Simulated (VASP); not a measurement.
Set up this calculation in VASP 6.6.1, as the native input.

```yaml
Task: single point
Functional: LDA
Potentials_or_basis: VASP PAW LDA potentials, release 64 (Si, O)
Cutoff: 520 eV
k_mesh: 6 × 6 × 4
Occupations: gaussian, width 0.02 eV
Spin: no spin polarisation
Dipole_correction: no
Further_INCAR_settings: ALGO = Normal; EDIFF = 1e-06; NBANDS = 44
```

The structure of SiO2 lies in POSCAR:

```
SiO2
1.0
    5.0225709136      0.0000000000      0.0000000000
    0.0000000000      5.0225709136      0.0000000000
    0.0000000000      0.0000000000      6.9256852596
Si O
4 8
Direct
    0.2024861367      0.2024861367      0.0000000000
    0.2975138633      0.7024861367      0.7500000000
    0.7024861367      0.2975138633      0.2500000000
    0.7975138633      0.7975138633      0.5000000000
    0.5991574768      0.7399386219      0.6773487007
    0.4008425232      0.2600613781      0.1773487007
    0.7399386219      0.5991574768      0.3226512993
    0.2399386219      0.9008425232      0.9273487007
    0.2600613781      0.4008425232      0.8226512993
    0.0991574768      0.7600613781      0.5726512993
    0.9008425232      0.2399386219      0.0726512993
    0.7600613781      0.0991574768      0.4273487007
```

This cell differs from its parent crystal: biaxial strain in the a-b plane: +1.5 %, then relaxed in part.

One way to write it, as run:

INCAR

```
SYSTEM = SiO2
ALGO = Normal
EDIFF = 1E-6
ENCUT = 520
ISIF = 2
ISMEAR = 0
LASPH = .True.
LCHARG = .False.
LREAL = .False.
LWAVE = .False.
NBANDS = 44
NELM = 80
PREC = Accurate
SIGMA = 0.02
```

KPOINTS

```
k-points
0
Gamma
  6 6 4
  0 0 0
```

Potentials or basis: VASP PAW LDA potentials, release 64 (Si, O).

The run is started by

```console
$ cat potpaw_LDA.64/Si/POTCAR potpaw_LDA.64/O/POTCAR > POTCAR
$ mpirun -np 1 vasp_std > vasp.out
```

It gave:

```json
{
 "Pressure": "0.1 GPa",
 "Largest force": "0.027 eV/Å",
 "Band gap on the k mesh": "5.47 eV"
}
```

Caveat: the cell differs from its parent crystal (biaxial strain in the a-b plane: +1.5 %, then relaxed in part).

It took 2.4 min on 1 thread of Intel(R) Xeon(R) 6975P-C (Granite Rapids), with other jobs on the host, peak memory 0.31 GiB.
